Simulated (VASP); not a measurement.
# PtSe2 (P-1) in VASP: single point with HSE06

Aim: the single point of PtSe2 with HSE06.

Program: VASP 6.6.1. These are calculated values, not measurements. Logs are shortened: lines on timing, memory, paths and dates and some standing lists are left out, and cuts for length are marked.

### 1 The cell of the first run

The typed cell holds 3 atoms: a = 3.729 Å, b = 3.745 Å, c = 5.277 Å, α = 90.00°, β = 90.00°, γ = 120.43°.

### 2 Single point, HSE06 (shear xy strain -1.0%)

POSCAR

```
PtSe2
1.0
    3.7286503610     -0.0186432518      0.0000000000
   -1.8804707102      3.2384275604      0.0000000000
    0.0000000000      0.0000000000      5.2771566319
Pt Se
1 2
Direct
    0.0000000000      0.0000000000      0.0000000000
    0.3318693601      0.6666466182      0.2462227243
    0.6681306399      0.3333533818      0.7537772757
```

INCAR.step1

```
ALGO     = Normal         # electronic algorithm
EDIFF    = 1E-5           # SCF threshold, eV
ENCUT    = 520            # plane-wave cutoff, eV
GGA      = PE             # functional
ISIF     = 2              # what is computed and relaxed
ISMEAR   = -1             # smearing method
KPAR     = 4            
LASPH    = True           # aspherical terms in the spheres
LCHARG   = False          # write CHGCAR
LREAL    = False          # projectors in reciprocal space
LWAVE    = True           # write WAVECAR
NBANDS   = 18             # bands
NELM     = 80             # most SCF steps
PREC     = Accurate       # precision mode
SIGMA    = 0.02           # smearing width, eV
```

INCAR.step2

```
ALGO     = Normal         # electronic algorithm
EDIFF    = 1E-7           # SCF threshold, eV
ENCUT    = 520            # plane-wave cutoff, eV
GGA      = PE             # functional
HFSCREEN = 0.2079         # screening, 1/A
ISIF     = 2              # what is computed and relaxed
ISMEAR   = -1             # smearing method
ISTART   = 1            
KPAR     = 4            
LASPH    = True           # aspherical terms in the spheres
LCHARG   = False          # write CHGCAR
LHFCALC  = True           # exact exchange
LREAL    = False          # projectors in reciprocal space
LWAVE    = False          # write WAVECAR
NBANDS   = 18             # bands
NELM     = 80             # most SCF steps
PREC     = Accurate       # precision mode
PRECFOCK = Normal       
SIGMA    = 0.02           # smearing width, eV
```

KPOINTS

```
k-points
0
Gamma
  6 6 4
```

Potentials or basis: VASP PAW PBE potentials, release 64 (Pt, Se).

Started as:

```
cat potpaw_PBE.64/Pt/POTCAR potpaw_PBE.64/Se/POTCAR > POTCAR
cp INCAR.step1 INCAR
mpirun -np 4 vasp_std > vasp.out
cp INCAR.step2 INCAR
mpirun -np 4 vasp_std > vasp.out
```

OUTCAR:

```text
EDIFF = 1E-7
   ENCUT = 520
   GGA = PE
   HFSCREEN = 0.2079
   ISIF = 2
   ISMEAR = -1
   ISTART = 1
   LASPH = True
   LHFCALC = True
   LREAL = False
   NELM = 80
   PREC = Accurate
   PRECFOCK = Normal

 ion  position               nearest neighbor table
   1  0.000  0.000  0.000-   3 2.51   2 2.51   3 2.51   2 2.51   2 2.52   3 2.52
   2  0.332  0.667  0.246-   1 2.51   1 2.51   1 2.52
   3  0.668  0.333  0.754-   1 2.51   1 2.51   1 2.52

  LATTYP: Found a simple monoclinic cell.
 ALAT       =     3.7125165340
 B/A-ratio  =     1.4214500012
 C/A-ratio  =     1.0043583469
 COS(beta)  =    -0.4934813924

  Lattice vectors:

 A1 = (   1.8481796508,   3.2197843086,   0.0000000000)
 A2 = (   0.0000000000,   0.0000000000,  -5.2771566319)
 A3 = (  -3.7286503610,   0.0186432518,   0.0000000000)

Analysis of symmetry for initial positions (statically):
=====================================================================
 Subroutine PRICEL returns:
 Original cell was already a primitive cell.

 Routine SETGRP: Setting up the symmetry group for a
 simple monoclinic supercell.

 Subroutine GETGRP returns: Found  2 space group operations
 (whereof  2 operations were pure point group operations)
 out of a pool of  4 trial point group operations.

The static configuration has the point symmetry S_2 .

Analysis of symmetry for dynamics (positions and initial velocities):
=====================================================================
 Subroutine PRICEL returns:
 Original cell was already a primitive cell.

 Routine SETGRP: Setting up the symmetry group for a
 simple monoclinic supercell.

 Subroutine GETGRP returns: Found  2 space group operations
 (whereof  2 operations were pure point group operations)
 out of a pool of  4 trial point group operations.

The dynamic configuration has the point symmetry S_2 .

 Subroutine INISYM returns: Found  2 space group operations
 (whereof  2 operations are pure point group operations),
 and found     1 'primitive' translations

----------------------------------------------------------------------------------------

                                     Primitive cell

  volume of cell :      63.5365

  direct lattice vectors                    reciprocal lattice vectors
     3.728650361 -0.018643252  0.000000000     0.268974489  0.156186494  0.000000000
    -1.880470710  3.238427560  0.000000000     0.001548455  0.309690986  0.000000000
     0.000000000  0.000000000  5.277156632     0.000000000  0.000000000  0.189495986

  length of vectors
     3.728696969  3.744807492  5.277156632     0.311032951  0.309694857  0.189495986

  position of ions in fractional coordinates (direct lattice)
     0.000000000  0.000000000  0.000000000
     0.331869360  0.666646618  0.246222724
     0.668130640  0.333353382  0.753777276

  ion indices of the primitive-cell ions
   primitive index   ion index
                 1           1
                 2           2
                 3           3

----------------------------------------------------------------------------------------

 KPOINTS: k-points

Automatic generation of k-mesh.
 Grid dimensions read from file:
 generate k-points for:    6    6    4

 Generating k-lattice:

  Cartesian coordinates                     Fractional coordinates (reciprocal lattice)
     0.044829081  0.026031082  0.000000000     0.166666667  0.000000000  0.000000000
     0.000258076  0.051615164  0.000000000     0.000000000  0.166666667  0.000000000
     0.000000000  0.000000000  0.047373997     0.000000000  0.000000000  0.250000000

  Length of vectors
     0.051838825  0.051615810  0.047373997

  Shift w.r.t. Gamma in fractional coordinates (k-lattice)
     0.000000000  0.000000000  0.000000000

 Subroutine IBZKPT returns following result:
 ===========================================

 Found     76 irreducible k-points:

 Following reciprocal coordinates:
            Coordinates               Weight
  0.000000  0.000000  0.000000      1.000000
  0.166667  0.000000  0.000000      2.000000
  0.333333 -0.000000  0.000000      2.000000
  0.500000  0.000000  0.000000      1.000000
  0.000000  0.166667  0.000000      2.000000
  0.166667  0.166667  0.000000      2.000000
[... 16 lines left out ...]
 -0.166667  0.000000  0.250000      2.000000
  0.333333 -0.000000  0.250000      2.000000
 [... further k-points ...]
   k-points           NKPTS =     76   k-points in BZ     NKDIM =    144   number of bands    NBANDS=     18
   number of dos      NEDOS =    301   number of ions     NIONS =      3
   total plane-waves  NPLWV =  31360
   dimension x,y,z NGX =    28 NGY =   28 NGZ =   40
   dimension x,y,z NGXF=    56 NGYF=   56 NGZF=   80
   ions per type =               1   2
   NGX,Y,Z   is equivalent  to a cutoff of  12.48, 12.43, 12.60 a.u.
   NGXF,Y,Z  is equivalent  to a cutoff of  24.97, 24.86, 25.20 a.u.
 SYSTEM =  unknown system
   PREC   = accura    normal or accurate (medium, high low for compatibility)
   ISTART =      1    job   : 0-new  1-cont  2-samecut
   ICHARG =      0    charge: 1-file 2-atom 10-const
   ISPIN  =      1    spin polarized calculation?
   LNONCOLLINEAR =      F non collinear calculations
   LSORBIT =      F    spin-orbit coupling
   LASPH  =      T    aspherical Exc in radial PAW
   ENCUT  =  520.0 eV  38.22 Ry    6.18 a.u.   6.93  6.96  9.81*2*pi/ulx,y,z
   NELM   =     80;   NELMIN=  2; NELMDL=  0     # of ELM steps
   EDIFF  = 0.1E-06   stopping-criterion for ELM
   LREAL  =      F    real-space projection
   EDIFFG = 0.1E-05   stopping-criterion for IOM
   NSW    =      0    number of steps for IOM
   IBRION =     -1    ionic relax: 0-MD 1-quasi-New 2-CG
   NFREE  =      0    steps in history (QN), initial steepest desc. (CG)
   ISIF   =      2    stress and relaxation
   ISYM   =      3    0-nonsym 1-usesym 2-fastsym
   POTIM  = 0.5000    time-step for ionic-motion
   TEBEG  =    0.0;   TEEND  =   0.0 temperature during run
   PSTRESS=    0.0 pullay stress
   NELECT =      22.0000    total number of electrons
   NUPDOWN=      -1.0000    fix difference up-down
   EMIN   =  10.00;   EMAX   =-10.00  energy-range for DOS
   EFERMI =   0.00;   METHOD = LEGACY
   ISMEAR =    -1;   SIGMA  =   0.02  broadening in eV -4-tet -1-fermi 0-gaus
   EFERMI_NEDOS =   21; number of points for ismear=-14 and -15
   IALGO  =     38    algorithm
   IMIX   =      1    mixing-type and parameters
     AMIX     =   0.40;   BMIX     =  1.00
     AMIX_MAG =   1.60;   BMIX_MAG =  1.00
  volume/ion in A,a.u.               =      21.18       142.92
  Fermi-wavevector in a.u.,A,eV,Ry     =   1.149586  2.172402 17.980743  1.321547
  Thomas-Fermi vector in A             =   2.286255
   LORBIT       =      0    0 simple, 1 ext, 2 COOP (PROOUT), +10 PAW based schemes
   GGA     = PE    functional components
   LHFCALC =     T    Hartree Fock is set to
   PRECFOCK=normal    Normal, Fast or Accurate (Low or Medium for compatibility)
   ENCUT4O =  -1.0   cutoff for four orbital integrals eV
   NKREDX  =     1    reduce k-point grid by
   NKREDY  =     1    reduce k-point grid by
   NKREDZ  =     1    reduce k-point grid by
   AEXX    =    0.2500 exact exchange contribution
   HFSCREEN=    0.2079 screening length (either q_TF or 0.3 A-1)
   HFSCREENC=   0.2079 screening length for correlation (either q_TF or 0.3 A-1)
   ENCUTFOCK=  -1.0 apply spherical cutoff to Coloumb kernel
   IVDW    =     0    specifies the selected vdW correction
   LEPSILON=     F    determine dielectric tensor
   LRPA    =     F    only Hartree local field effects (RPA)
 non-spin polarized calculation
  energy-cutoff  :      520.00
  volume of cell :       63.54
 maximum number of plane-waves:      1734
  NGX = 24; NGY = 24; NGZ = 30

 number of electron      21.9999999 magnetization

 Free energy of the ion-electron system (eV)
  ---------------------------------------------------
  ext. energy  EPLUGINS =         0.00000000
  ---------------------------------------------------
  free energy    TOTEN  =       -17.21941272 eV

  energy without entropy =      -17.21934023  energy(sigma->0) =      -17.21937648

 E-fermi :   5.9809     XC(G=0):  -8.5875

 val. band max:        5.9059807967   @ k =   0.0000   0.0000   0.0000
 cond. band min:       6.0788207998   @ k =   0.3333   0.3333   0.0000
 fundamental gap:      0.1728400031
 Fermi energy:         5.9809409584

 k-point     1 :       0.0000    0.0000    0.0000
  band No.  band energies     occupation
      1     -11.3266      2.00000
      2      -8.5556      2.00000
      3      -2.2330      2.00000
      4      -1.3934      2.00000
      5      -1.3619      2.00000
      6       0.7737      2.00000
[... 10 lines left out ...]
     17      13.9189      0.00000
     18      18.3202      0.00000

 k-point     2 :       0.1667    0.0000    0.0000
  band No.  band energies     occupation
      1     -10.9956      2.00000
      2      -8.6653      2.00000
      3      -1.8505      2.00000
      4      -1.2065      2.00000
      5      -1.1741      2.00000
      6       0.4465      2.00000
[... 10 lines left out ...]
     17      14.7330      0.00000
     18      15.6138      0.00000

 k-point     3 :       0.3333   -0.0000    0.0000
  band No.  band energies     occupation
      1     -10.1632      2.00000
      2      -8.9287      2.00000
      3      -1.5825      2.00000
      4      -0.8111      2.00000
      5      -0.7012      2.00000
      6      -0.2819      2.00000
[... 10 lines left out ...]
     17      14.4111      0.00000
     18      15.5712      0.00000

 k-point     4 :       0.5000    0.0000    0.0000
  band No.  band energies     occupation
      1      -9.3627      2.00000
      2      -9.3458      2.00000
      3      -2.3706      2.00000
      4      -0.7535      2.00000
      5      -0.4101      2.00000
      6       0.9077      2.00000
[... 375 lines left out ...]
      4      -1.1291      2.00000
      5      -0.9770      2.00000
      6       0.4580      2.00000
[... 10 lines left out ...]
     17      14.1101      0.00000
     18      15.0146      0.00000

 k-point    23 :      -0.1667    0.0000    0.2500
  band No.  band energies     occupation
      1     -10.8063      2.00000
      2      -9.0123      2.00000
      3      -1.7651      2.00000
      4      -1.1953      2.00000
      5      -0.8463      2.00000
      6       0.3229      2.00000
[... 10 lines left out ...]
     17      14.5749      0.00000
     18      15.2876      0.00000

 k-point    24 :       0.3333   -0.0000    0.2500
  band No.  band energies     occupation
      1      -9.9575      2.00000
      2      -9.1888      2.00000
      3      -1.5853      2.00000
      4      -0.8260      2.00000
      5      -0.8075      2.00000
      6      -0.0227      2.00000
[... 10 lines left out ...]
     17      15.0492      0.00000
     18      15.1808      0.00000

 [... further k-points ...]

------------------------ aborting loop because EDIFF is reached ----------------------------------------

  FORCE on cell =-STRESS in cart. coord.  units (eV):
  Direction    XX          YY          ZZ          XY          YZ          ZX
  --------------------------------------------------------------------------------------
  -------------------------------------------------------------------------------------
  Total       -0.3915807     -0.3913004     -0.1104212      0.2591499     -0.0000081     -0.0691334
  in kB       -9.8743561     -9.8672885     -2.7844527      6.5348928     -0.0002054     -1.7433127
  external PRESSURE =      -7.5086991 kB  Pullay stress =       0.0000000 kB

 VOLUME and BASIS-vectors are now :
 -----------------------------------------------------------------------------
  energy-cutoff  :      520.00
  volume of cell :       63.54
      direct lattice vectors                 reciprocal lattice vectors
     3.728650361 -0.018643252  0.000000000     0.268974489  0.156186494  0.000000000
    -1.880470710  3.238427560  0.000000000     0.001548455  0.309690986  0.000000000
     0.000000000  0.000000000  5.277156632     0.000000000  0.000000000  0.189495986

 POSITION                                       TOTAL-FORCE (eV/Angst)
 -----------------------------------------------------------------------------------
      0.00000      0.00000      0.00000         0.000000      0.000000      0.000000
     -0.01618      2.15270      1.29936        -0.003698      0.000286     -0.326575
      1.86436      1.06708      3.97780         0.003698     -0.000286      0.326575
 -----------------------------------------------------------------------------------
    total drift:                                0.000000     -0.000001      0.000001

  FREE ENERGIE OF THE ION-ELECTRON SYSTEM (eV)
  ---------------------------------------------------
  free  energy   TOTEN  =       -17.2194127175 eV

  energy  without entropy=      -17.2193402342  energy(sigma->0) =      -17.21937648
```

Wall time 74 min (4 MPI ranks of Intel Xeon Platinum 8488C (Sapphire Rapids), shared host); peak memory 0.37 GiB.

What came out:

* Free energy: -17.2194 eV
* Pressure: -0.8 GPa
* Largest force: 0.327 eV/Å
* Band gap on the k mesh: 0.17 eV (least direct gap 1.36 eV)

Forces on the atoms (eV/Å):
```
Pt   0.000  0.000  0.000
Se  -0.004  0.000 -0.327
Se   0.004  0.000  0.327
```

Stress tensor (GPa, compression positive):
```
-0.99  0.65 -0.17
 0.65 -0.99  0.00
-0.17  0.00 -0.28
```

Levels at points of the mesh, in eV from the valence-band top:
| k point | band 8 | band 9 | band 10 | band 11 | band 12 | band 13 | band 14 | band 15 |
| --- | --- | --- | --- | --- | --- | --- | --- | --- |
| (0.00, 0.00, 0.00) | -3.59 | -1.44 | -1.36 | 0.00 | 1.69 | 1.70 | 4.20 | 4.64 |
| (0.50, 0.00, 0.00) | -4.47 | -4.14 | -3.96 | -3.74 | 0.92 | 2.46 | 5.07 | 6.12 |
| (0.00, 0.50, 0.00) | -4.47 | -4.18 | -3.91 | -3.75 | 0.92 | 2.47 | 5.12 | 6.18 |
| (0.50, 0.50, 0.00) | -4.48 | -4.21 | -3.86 | -3.75 | 0.91 | 2.48 | 5.17 | 6.24 |
| (0.00, 0.00, 0.50) | -3.37 | -2.47 | -1.78 | -1.72 | 2.42 | 2.44 | 5.18 | 6.76 |
| (0.50, 0.00, 0.50) | -4.53 | -4.19 | -3.38 | -1.95 | 1.25 | 1.82 | 4.76 | 5.21 |
| (0.00, 0.50, 0.50) | -4.53 | -4.21 | -3.32 | -1.96 | 1.26 | 1.80 | 4.80 | 5.25 |
| (0.50, 0.50, 0.50) | -4.54 | -4.24 | -3.27 | -1.97 | 1.28 | 1.78 | 4.84 | 5.29 |

Caveat: the cell differs from its parent crystal (shear xy strain -1.0%); the PAW data sets were made with another functional, which shifts forces and pressure a little; spin-orbit coupling is left out, which moves the levels of the heavy elements. A k mesh can miss the band edges.
